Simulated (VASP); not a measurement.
# Li8Nb8CuO24 (a cell with a defect) in VASP: a series of runs, part 2 of 3

VASP 6.6.1. The steps go on from the part before.

### Step 3. Single point, PBE, collinear spin

File INCAR:

```
PREC     = Accurate       # precision mode
ENCUT    = 650            # plane-wave cutoff, eV
EDIFF    = 1E-6           # SCF threshold, eV
ISMEAR   = -1             # smearing method
SIGMA    = 0.01           # smearing width, eV
LREAL    = Auto         
LASPH    = T              # aspherical terms in the spheres
NELM     = 200            # most SCF steps
ALGO     = Normal         # electronic algorithm
ISIF     = 2              # what is computed and relaxed
LWAVE    = F              # write WAVECAR
LCHARG   = F              # write CHGCAR
ISPIN    = 2              # spin polarisation
MAGMOM   = 0 0 0 0 0 0 0 0 0.06 0.04 0.08 0.06 0.06 0.1 0.07 0.06 0 0 0 0 0 0 -0.01 0 0 0 -0.01 0 -0.01 -0.01 0 0.01 -0.01 -0.01 0 0 0 0 -0.01 0 0 # initial moments
LORBIT   = 11             # projections on sites
NUPDOWN  = 1.0            # fixed moment
LMAXMIX  = 4              # l up to which the mixer works
GGA      = PE             # functional
NBANDS   = 172            # bands
GGA_COMPAT= F            
ISYM     = -1
```

File KPOINTS:

```
explicit points
1
Reciprocal
  0.25000000   0.25000000   0.25000000 1
```

File POSCAR:

```
Li8Nb8CuO24
1.0
    2.5949501400      1.4981951600      4.6722232500
   -5.1899002700      2.9963903200      9.3444465000
    0.0000000000     -5.9927806400      9.3444465000
Li Nb O Cu
8 8 24 1
Direct
    0.6814646375      0.3595241561      0.3204196553
    0.2189495277      0.1141714158      0.1108509041
    0.7206916613      0.3681382886      0.8564543934
    0.2304676671      0.1134135499      0.6082570572
    0.7168819362      0.8622126774      0.3624453460
    0.2240419244      0.6133957459      0.1086021707
    0.7177865782      0.8625366144      0.8610677953
    0.2357554841      0.6201441944      0.6142822226
    1.0225410584      0.5154147785      0.4972849871
    0.4952060494      0.2490703819      0.2465157173
    0.9946612534      0.5119651792      0.9976011796
    0.4918980866      0.2556213882      0.7641200638
    0.9908815388      1.0065299191      0.5008800524
    0.5005827953      0.7643944315      0.2487832332
    1.0140600385      1.0040957006      0.9948692559
    0.4920912242      0.7549121593      0.7538317970
    0.2819218529      0.3243532882      0.4399727871
    0.6422620371      0.4426920098      0.1283619781
    0.8802569075      0.1403145275      0.3186402278
    0.3881765500      0.0686139381      0.3875415160
    0.7708886844      0.1926015034      0.0687750803
    0.1195544759      0.3862489720      0.2034609370
    0.2846153994      0.3187629180      0.9465437625
    0.6544110396      0.4478964198      0.6411261033
    0.9044929935      0.1382641508      0.8161574537
    0.3900680076      0.0696617988      0.8932678582
    0.7794840524      0.1815825628      0.5807972145
    0.1522036948      0.3895448491      0.6960915311
    0.2820846188      0.8233278103      0.4411120837
    0.6510612229      0.9429479192      0.1319185866
    0.9041894721      0.6465520259      0.3177185045
    0.4190346372      0.5621216248      0.3908890930
    0.7765893194      0.6884814560      0.0748612056
    0.1439567614      0.8886328710      0.1949711704
    0.2873088451      0.8186928516      0.9430458150
    0.6383585779      0.9442600201      0.6363605193
    0.8944028109      0.6405534576      0.8169792675
    0.3879780480      0.5693884635      0.8909317621
    0.7842084036      0.6944795642      0.5720282447
    0.1415829236      0.8827801042      0.6948667534
    0.8200961289      0.3897482558      0.4486900077
```

Potentials or basis: VASP PAW PBE potentials, release 64 (Li_sv, Nb_sv, O, Cu).

Command:

```bash
$ cat potpaw_PBE.64/Li_sv/POTCAR potpaw_PBE.64/Nb_sv/POTCAR potpaw_PBE.64/O/POTCAR potpaw_PBE.64/Cu/POTCAR > POTCAR
$ mpirun -np 1 vasp_std > vasp.out
```

OUTCAR:

```text
PREC = Accurate
   ENCUT = 650
   EDIFF = 1E-6
   ISMEAR = -1
   LREAL = Auto
   LASPH = T
   NELM = 200
   ISIF = 2
   ISPIN = 2
   LORBIT = 11
   NUPDOWN = 1.0
   GGA = PE
   ISYM = -1

 ion  position               nearest neighbor table
   1  0.681  0.360  0.320-  18 1.88  17 1.98  19 2.04  22 2.12  41 2.19  32 2.19  10 2.60
   2  0.219  0.114  0.111-  23 2.03  19 2.05  30 2.10  26 2.28
   3  0.721  0.368  0.856-  38 2.02  28 2.08  21 2.09  24 2.21
   4  0.230  0.113  0.608-  36 2.02  25 2.03  17 2.07
   5  0.717  0.862  0.362-  20 2.02  39 2.08  34 2.09  31 2.24  29 2.27
   6  0.224  0.613  0.109-  35 2.04  18 2.04  31 2.06
   7  0.718  0.863  0.861-  26 2.05  40 2.06  33 2.11  35 2.27
   8  0.236  0.620  0.614-  37 2.00  29 2.02  24 2.07
   9  0.023  0.515  0.497-  31 1.91  24 2.00  17 2.01  39 2.01  32 2.04  28 2.13  41 2.61
  10  0.495  0.249  0.247-  21 1.88  20 1.89  22 1.90  19 2.14  18 2.15  17 2.18   1 2.60
  11  0.995  0.512  0.998-  37 1.87  18 1.94  23 1.99  33 2.02  38 2.09  22 2.18
  12  0.492  0.256  0.764-  28 1.88  26 1.93  23 2.00  27 2.03  25 2.14  24 2.18  41 2.79
  13  0.991  0.007  0.501-  36 1.90  19 1.91  29 1.95  27 2.04  20 2.13  40 2.15
  14  0.501  0.764  0.249-  34 1.87  33 1.96  30 2.01  32 2.02  29 2.05  31 2.20
  15  0.014  0.004  0.995-  25 1.88  35 1.92  30 1.94  26 2.07  21 2.09  34 2.16
  16  0.492  0.755  0.754-  40 1.87  38 1.93  39 1.94  35 2.07  36 2.10  37 2.16
  17  0.282  0.324  0.440-   1 1.98   9 2.01   4 2.07  10 2.18  41 2.19
[... 8 lines left out ...]
  26  0.390  0.070  0.893-  12 1.93   7 2.05  15 2.07   2 2.28
  27  0.779  0.182  0.581-  41 1.99  12 2.03  13 2.04
  28  0.152  0.390  0.696-  12 1.88   3 2.08   9 2.13
  29  0.282  0.823  0.441-  13 1.95   8 2.02  14 2.05   5 2.27
  30  0.651  0.943  0.132-  15 1.94  14 2.01   2 2.10
  31  0.904  0.647  0.318-   9 1.91   6 2.06  14 2.20   5 2.24
  32  0.419  0.562  0.391-  14 2.02   9 2.04  41 2.11   1 2.19
  33  0.777  0.688  0.075-  14 1.96  11 2.02   7 2.11
  34  0.144  0.889  0.195-  14 1.87   5 2.09  15 2.16
  35  0.287  0.819  0.943-  15 1.92   6 2.04  16 2.07   7 2.27
  36  0.638  0.944  0.636-  13 1.90   4 2.02  16 2.10
  37  0.894  0.641  0.817-  11 1.87   8 2.00  16 2.16
  38  0.388  0.569  0.891-  16 1.93   3 2.02  11 2.09
  39  0.784  0.694  0.572-  16 1.94   9 2.01   5 2.08
  40  0.142  0.883  0.695-  16 1.87   7 2.06  13 2.15
  41  0.820  0.390  0.449-  27 1.99  32 2.11  24 2.12   1 2.19  17 2.19  22 2.26   9 2.61  12 2.79

IMPORTANT INFORMATION: All symmetrisations will be switched off!
NOSYMM: (Re-)initialisation of all symmetry stuff for point group C_1.

----------------------------------------------------------------------------------------

                                     Primitive cell

  volume of cell :     435.9455

  direct lattice vectors                    reciprocal lattice vectors
     2.594950140  1.498195160  4.672223250     0.192681930  0.111244964  0.071343623
    -5.189900270  2.996390320  9.344446500    -0.096340965  0.055622482  0.035671811
     0.000000000 -5.992780640  9.344446500     0.000000000 -0.111244964  0.035671811

  length of vectors
     5.550497731 11.100995458 11.100995459     0.233648626  0.116824313  0.116824313

  position of ions in fractional coordinates (direct lattice)
     0.681464637  0.359524156  0.320419655
     0.218949528  0.114171416  0.110850904
     0.720691661  0.368138289  0.856454393
     0.230467667  0.113413550  0.608257057
     0.716881936  0.862212677  0.362445346
     0.224041924  0.613395746  0.108602171
[... 33 lines left out ...]
     0.141582924  0.882780104  0.694866753
     0.820096129  0.389748256  0.448690008

  ion indices of the primitive-cell ions
   primitive index   ion index
                 1           1
[... 86 lines left out ...]
   EFERMI_NEDOS =   21; number of points for ismear=-14 and -15
   IALGO  =     38    algorithm
   IMIX   =      4    mixing-type and parameters
     AMIX     =   0.40;   BMIX     =  1.00
     AMIX_MAG =   1.60;   BMIX_MAG =  1.00
[... 22 lines left out ...]
  ---------------------------------------------------
  free energy    TOTEN  =      -320.66365211 eV

  energy without entropy =     -320.66365211  energy(sigma->0) =     -320.66365211

 E-fermi :   5.8543     XC(G=0): -10.8687

 val. band max:        6.8796942045   @ k =   0.2500   0.2500   0.2500
 cond. band min:       7.1140821394   @ k =   0.2500   0.2500   0.2500
 fundamental gap:      0.2343879349
 Fermi energy:         7.0640073080

 spin component 1

 k-point     1 :       0.2500    0.2500    0.2500
  band No.  band energies     occupation
      1     -50.5452      1.00000
      2     -50.5412      1.00000
      3     -50.5231      1.00000
      4     -50.5175      1.00000
      5     -50.4950      1.00000
      6     -50.4842      1.00000
[... 145 lines left out ...]
    152       7.9731      0.00000
    153       8.0385      0.00000
 Fermi energy:         5.8543011943

 spin component 2

 k-point     1 :       0.2500    0.2500    0.2500
  band No.  band energies     occupation
      1     -50.4969      1.00000
      2     -50.4541      1.00000
      3     -50.4481      1.00000
      4     -50.4464      1.00000
      5     -50.4166      1.00000
      6     -50.3925      1.00000
[... 145 lines left out ...]
    152       8.0849      0.00000
    153       8.1658      0.00000
 [bands above 153 left out]

------------------------ aborting loop because EDIFF is reached ----------------------------------------

  FORCE on cell =-STRESS in cart. coord.  units (eV):
  Direction    XX          YY          ZZ          XY          YZ          ZX
  --------------------------------------------------------------------------------------
  -------------------------------------------------------------------------------------
  Total        1.7779657      2.6985689      7.4333259     -2.0457318     -0.9274602      0.2742057
  in kB        6.5343399      9.9177203     27.3187940     -7.5184279     -3.4085809      1.0077549
  external PRESSURE =      14.5902847 kB  Pullay stress =       0.0000000 kB

 VOLUME and BASIS-vectors are now :
 -----------------------------------------------------------------------------
  energy-cutoff  :      650.00
  volume of cell :      435.95
      direct lattice vectors                 reciprocal lattice vectors
     2.594950140  1.498195160  4.672223250     0.192681930  0.111244964  0.071343623
    -5.189900270  2.996390320  9.344446500    -0.096340965  0.055622482  0.035671811
     0.000000000 -5.992780640  9.344446500     0.000000000 -0.111244964  0.035671811

 POSITION                                       TOTAL-FORCE (eV/Angst)
 -----------------------------------------------------------------------------------
     -0.09753      0.17804      9.53765         0.009222     -0.014346      0.028911
     -0.02438      0.00583      3.12569        -0.001060     -0.005073      0.001181
     -0.04044     -2.94972     14.81037         0.002426      0.008233     -0.003579
      0.00945     -2.96003      7.82041        -0.003845      0.002480     -0.001089
     -2.61452      1.48550     14.79318         0.003446      0.000075      0.000645
     -2.60209      1.52280      7.79344         0.002876      0.005408     -0.000797
[... 33 lines left out ...]
     -4.21414     -1.30691     15.40374        -0.000154      0.008235     -0.002497
      0.10535     -0.29240     11.66641        -0.008046      0.029430     -0.002889
 -----------------------------------------------------------------------------------
    total drift:                                0.005984     -0.000181      0.007505

  FREE ENERGIE OF THE ION-ELECTRON SYSTEM (eV)
  ---------------------------------------------------
  free  energy   TOTEN  =      -320.6636521119 eV

  energy  without entropy=     -320.6636521080  energy(sigma->0) =     -320.66365211

 total charge

# of ion       s       p       d       tot
------------------------------------------
    1        2.031   0.078   0.000   2.109
    2        2.013   0.046   0.000   2.059
    3        2.013   0.045   0.000   2.059
    4        2.014   0.046   0.000   2.060
    5        2.013   0.046   0.000   2.059
    6        2.014   0.046   0.000   2.060
[... 33 lines left out ...]
   40        1.568   3.497   0.000   5.065
   41        0.305   0.332   9.353   9.990
--------------------------------------------------
tot         71.618 133.757  25.996 231.371

 magnetization (x)

# of ion       s       p       d       tot
------------------------------------------
    1        0.000   0.000   0.000   0.000
    2       -0.000   0.000   0.000   0.000
    3       -0.000   0.000   0.000   0.000
    4       -0.000   0.000   0.000   0.000
    5       -0.000   0.000   0.000   0.000
    6        0.000   0.000   0.000   0.000
[... 33 lines left out ...]
   40       -0.000  -0.004   0.000  -0.004
   41        0.001   0.001  -0.000   0.001
--------------------------------------------------
tot          0.005  -0.048   0.853   0.810
```

It took 11 min on 1 thread of Intel Xeon Platinum 8488C (Sapphire Rapids), shared host; peak memory 1.3 GiB.

What came out:

* Free energy: -320.6637 eV
* Pressure: 1.5 GPa
* Largest force: 0.053 eV/Å
* Net moment: 1.00 μB per cell
* Site moments: Li +0.00; Nb +0.09, +0.06, +0.13, +0.10, +0.17, +0.12, +0.11 (each value once); O -0.00, +0.00, -0.01 (each value once); Cu +0.00 μB
* Valence electrons inside the program's atomic spheres: Li 2.11, 2.06 (each value once); Nb 10.40, 10.46, 10.41, 10.42 (each value once); O 5.05, 5.07, 5.04, 5.06 (each value once); Cu 9.99

Forces on the atoms (eV/Å):
```
Li   0.009 -0.014  0.029
Li  -0.001 -0.005  0.001
Li   0.002  0.008 -0.004
Li  -0.004  0.002 -0.001
Li   0.003  0.000  0.001
Li   0.003  0.005 -0.001
Li  -0.001  0.002 -0.001
Li   0.001 -0.004 -0.012
Nb   0.007 -0.019  0.039
Nb  -0.003  0.014  0.018
Nb   0.010 -0.006  0.018
Nb   0.000 -0.003  0.011
Nb  -0.010 -0.003  0.025
Nb   0.004  0.005  0.013
Nb  -0.002 -0.004  0.018
Nb   0.018  0.004  0.014
O   -0.002  0.001 -0.001
O    0.008  0.024 -0.014
O    0.001 -0.014 -0.002
O   -0.011 -0.002 -0.014
O    0.005 -0.008 -0.011
O    0.008  0.016 -0.013
O   -0.009  0.011 -0.012
O    0.010 -0.014  0.018
O   -0.009 -0.006 -0.012
O   -0.012  0.004 -0.001
O    0.020 -0.041 -0.026
O    0.015  0.007  0.004
O   -0.012  0.009  0.001
O    0.011  0.002 -0.008
O   -0.010  0.002 -0.006
O   -0.027  0.001 -0.016
O    0.012 -0.006 -0.011
O    0.003  0.011 -0.011
O   -0.006  0.011 -0.010
O    0.010 -0.002 -0.005
O   -0.010 -0.015 -0.004
O   -0.022  0.009 -0.004
O   -0.002 -0.021 -0.003
O    0.000  0.008 -0.002
Cu  -0.008  0.029 -0.003
```

Stress tensor (GPa, compression positive):
```
 0.65 -0.75  0.10
-0.75  0.99 -0.34
 0.10 -0.34  2.73
```

Caveat: the total moment is fixed, so each spin has its own Fermi level and the state may be an excited one.

[end of part 2 of 3]
